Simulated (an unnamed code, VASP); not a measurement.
Be2ZnSe3: VASP beside the unnamed code

Contents of INCAR:

```
SYSTEM = Be2ZnSe3
  PREC = Accurate
  ENCUT = 600
  EDIFF = 1E-6
  ISMEAR = 0
  SIGMA = 0.1
  LREAL = .FALSE.
  LASPH = .TRUE.
  NELM = 60
  ALGO = Normal
  ISIF = 3
  LWAVE = .FALSE.
  LCHARG = .FALSE.
  GGA = PE
  IBRION = 2
  NSW = 90
  EDIFFG = -0.04
```

File KPOINTS:

```
Automatic mesh
0
G
  6 6 4
  0 0 0
```

Contents of POSCAR:

```
Be2ZnSe3
1.0
    4.2927489700      0.0000000000      0.0000000000
   -2.1463744900      3.7176296600      0.0000000000
    0.0000000000      0.0000000000      5.3787517500
Be Zn Se
2 1 3
Direct
    0.0000000000      0.0000000000      0.2171988000
    0.0000000000      0.0000000000      0.7828012000
    0.0000000000      0.0000000000      0.5000000000
    0.5000000000      0.0000000000      0.0000000000
    0.0000000000      0.5000000000      0.0000000000
    0.5000000000      0.5000000000      0.0000000000
```

Input for the unnamed code:

```yaml
crystal:
  lattice:
    - [4.29274897, 0.0, 0.0]
    - [-2.14637449, 3.71762966, 0.0]
    - [0.0, 0.0, 5.37875175]
  atoms:
    - { symbol: Be, position: [0.0, 0.0, 0.2171988] }
    - { symbol: Be, position: [0.0, 0.0, 0.7828012] }
    - { symbol: Zn, position: [0.0, 0.0, 0.5] }
    - { symbol: Se, position: [0.5, 0.0, 0.0] }
    - { symbol: Se, position: [0.0, 0.5, 0.0] }
    - { symbol: Se, position: [0.5, 0.5, 0.0] }
basis:
  ecutwfc: 420
kpoints:
  mp_grid: { grid: [6, 6, 4] }
hamiltonian:
  xc: pbe
scf:
  occupations: { method: gaussian, width: 0.1 }
  lower_state_search: "off"
output:
  forces: true
  stress: true
  eigenvalues: true
relax:
  adjacent_minimum: "off"
  f_tol: 0.04
  max_steps: 70
  cell: { stress_tol: 0.4 }
```

Alike in both runs: task relaxation of cell and atoms; functional PBE; k mesh 6 × 6 × 4; occupations gaussian, width 0.1 eV; no spin polarisation.

|  | VASP | unnamed code |
| --- | --- | --- |
| version | VASP 6.6.1 | unnamed code |
| potentials or method | VASP PAW PBE potentials, release 64 (Be, Zn, Se), cutoff 600 eV | scalar-relativistic, plane waves, PAW |
| valence electrons in the cell | 34 | 64 |

|  | VASP | unnamed code | unnamed code less VASP |
| --- | --- | --- | --- |
| gap on the k mesh at the Fermi level, each at its own relaxed structure (eV) | none | none | - |
| relaxed volume (Å³/atom) | 28.50 | 28.60 | +0.103 |
| relaxed length of the cell vector where the two differ most in proportion (Å) | 5.440 | 5.452 | +0.0121 |

A gap of «none» marks a metal or a gap that the smearing closes. VASP's potentials hold 34 valence electrons a cell and the unnamed code's 64, so a difference there can come from the potentials and not from the codes.

Noted on VASP's run: the volume moved by over 15 %.

Time and hardware:

- unnamed code: 25 s of wall time on 1 thread of an AMD EPYC 9R45 (Zen 5), started by `dft run input.yaml --threads 1 --pin off --max-ram 2560MiB --backend cpu --events-out ev --progress --plain --runs-dir out`.

Each run was timed once on a shared host, so it is rough. The unnamed code's time covers its whole relaxation, of 12 steps. The unnamed code was a development build. These times show the scale of the cost.
